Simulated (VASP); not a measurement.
Set up this calculation in VASP 6.6.1, as the native input.

| Property | Result |
| --- | --- |
| Task | single point |
| Functional | PBE |
| Potentials or basis | VASP PAW PBE potentials, release 64 (Zr_sv, Si, C) |
| Cutoff | 520 eV |
| k mesh | 6 × 6 × 2 |
| Occupations | gaussian, width 0.2 eV |
| Spin | no spin polarisation |
| Dipole correction | no |
| Further INCAR settings | ALGO = Normal; EDIFF = 1e-07; NBANDS = 47 |

The structure of Zr2Si2C lies in POSCAR:

```
Zr2Si2C
1.0
    3.6786645326      0.0000000000      0.0000000000
    0.0000000000      3.6786645326      0.0000000000
    0.0000000000      0.0000000000     11.2768157457
Zr Si C
4 4 2
Direct
    0.0000000000      0.5000000000      0.4128005814
    1.0000000000      0.5000000000      0.9128005814
    0.5000000000      1.0000000000      0.0871994186
    0.5000000000      1.0000000000      0.5871994186
    0.0000000000      0.5000000000      0.1583660876
    0.0000000000      0.5000000000      0.6583660876
    0.5000000000      1.0000000000      0.3416339124
    0.5000000000      1.0000000000      0.8416339124
    0.0000000000      0.0000000000      0.2500000000
    0.0000000000      1.0000000000      0.7500000000
```

One way to write it, as run:

INCAR

```
SYSTEM = Zr2Si2C
  ALGO = Normal
  EDIFF = 1E-7
  ENCUT = 520
  GGA = PE
  ISIF = 2
  ISMEAR = 0
  LASPH = .TRUE.
  LCHARG = .TRUE.
  LELF = .TRUE.
  LREAL = .FALSE.
  LVHAR = .TRUE.
  LWAVE = .FALSE.
  NBANDS = 47
  NELM = 60
  PREC = Accurate
  SIGMA = 0.2
```

KPOINTS

```
k-points
0
G
  6 6 2
  0 0 0
```

Potentials or basis: VASP PAW PBE potentials, release 64 (Zr_sv, Si, C).

Run with:

```console
$ cat potpaw_PBE.64/Zr_sv/POTCAR potpaw_PBE.64/Si/POTCAR potpaw_PBE.64/C/POTCAR > POTCAR
$ mpirun -np 1 vasp_std > vasp.out
```

It gave:

The pressure is 0.0 GPa, the largest force is 0.121 eV/Å and the band gap on the k mesh is zero (bands 36 and 37 overlap by 0.80 eV).

It took 71 s on 1 thread of Intel(R) Xeon(R) 6975P-C (Granite Rapids) (shared host), peak memory 0.3 GiB.
